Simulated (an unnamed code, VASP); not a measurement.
# C: VASP beside the unnamed code

File INCAR:

```
PREC     = Accurate       # precision mode
ENCUT    = 520            # plane-wave cutoff, eV
EDIFF    = 1E-6           # SCF threshold, eV
ISMEAR   = 0              # smearing method
SIGMA    = 0.05           # smearing width, eV
LREAL    = F              # projectors in reciprocal space
LASPH    = T              # aspherical terms in the spheres
NELM     = 60             # most SCF steps
ALGO     = Normal         # electronic algorithm
ISIF     = 2              # what is computed and relaxed
LWAVE    = F              # write WAVECAR
LCHARG   = F              # write CHGCAR
GGA      = PE             # functional
IVDW     = 12             # dispersion correction
NBANDS   = 11             # bands
```

The input KPOINTS:

```
Automatic mesh
0
Gamma
  15 15 15
```

Contents of POSCAR:

```
C
1.0
    1.2324809262      0.7115731945      3.3609366220
   -1.2324809262      0.7115731945      3.3609366220
    0.0000000000     -1.4231463891      3.3609366220
C
2
Direct
    0.1537050566      0.1537050566      0.1853251347
    0.8462949434      0.8462949434      0.8146748653
```

Input for the unnamed code:

```yaml
crystal:
  lattice:
    - [1.2324809262, 0.7115731945, 3.360936622]
    - [-1.2324809262, 0.7115731945, 3.360936622]
    - [0.0, -1.4231463891, 3.360936622]
  atoms:
    - { symbol: C, position: [0.1537050566, 0.1537050566, 0.1853251347] }
    - { symbol: C, position: [0.8462949434, 0.8462949434, 0.8146748653] }
basis:
  ecutwfc: 520.0
kpoints:
  mp_grid: { grid: [15, 15, 15] }
hamiltonian:
  xc: pbe
  pseudopotentials: { kind: paw, paw: { folder: soft_1 } }
  dispersion: d3bj
scf:
  occupations: { method: gaussian, width: 0.05 }
output:
  forces: true
  stress: true
  eigenvalues: true
  write_density: true
  write_potential: true
  elf: true
  volumetric_format: npy
```

Change from the starting cell: mode 4 frozen in at -0.024 Å and mode 6 at -0.045 Å (largest displacements).

Alike in both runs: task single point; functional PBE; dispersion D3(BJ); k mesh 15 × 15 × 15; occupations gaussian, width 0.05 eV; no spin polarisation.

```csv
,VASP,unnamed code
version,VASP 6.6.1,unnamed code
potentials or method,"VASP PAW PBE potentials, release 64 (C)","scalar-relativistic, plane waves, PAW"
plane-wave cutoff (eV),520,520
valence electrons in the cell,8,8
```

The unnamed code gave:

| Quantity | Value |
| --- | --- |
| gap on the k mesh at the Fermi level (eV) | 0.41 |
| least direct gap on the mesh (eV) | 0.42 |
| pressure (GPa) | 3.9 |
| traceless stress, the component that is largest in VASP (GPa) | 12.52 |
| rms of the force components (eV/Å) | 3.111 |

Q: Estimate VASP's values.

A: gap on the k mesh at the Fermi level (eV): 0.41; least direct gap on the mesh (eV): 0.42; pressure (GPa): 4.3; traceless stress, the component that is largest in VASP (GPa): 12.91; rms of the force components (eV/Å): 3.116.

Atom by atom the forces differ by 0.005 eV/Å (rms over components).

Time and hardware:

|  | VASP | unnamed code |
| --- | --- | --- |
| wall time | not given | 6.8 s |
| run on | 1 core | 1 thread |
| processor | Intel Xeon Platinum 8488C (Sapphire Rapids) | AMD EPYC 9R45 (Zen 5) |
| launch command | `mpirun -np 1 vasp_std > vasp.out` | `dft run input.yaml --threads 1 --pin off --max-ram 2048MiB --backend cpu --events-out ev --progress --plain --runs-dir out` |

Each run was timed once on a host shared with other jobs, which can slow it. A run may also have computed things that aren't shown. The unnamed code was a development build.
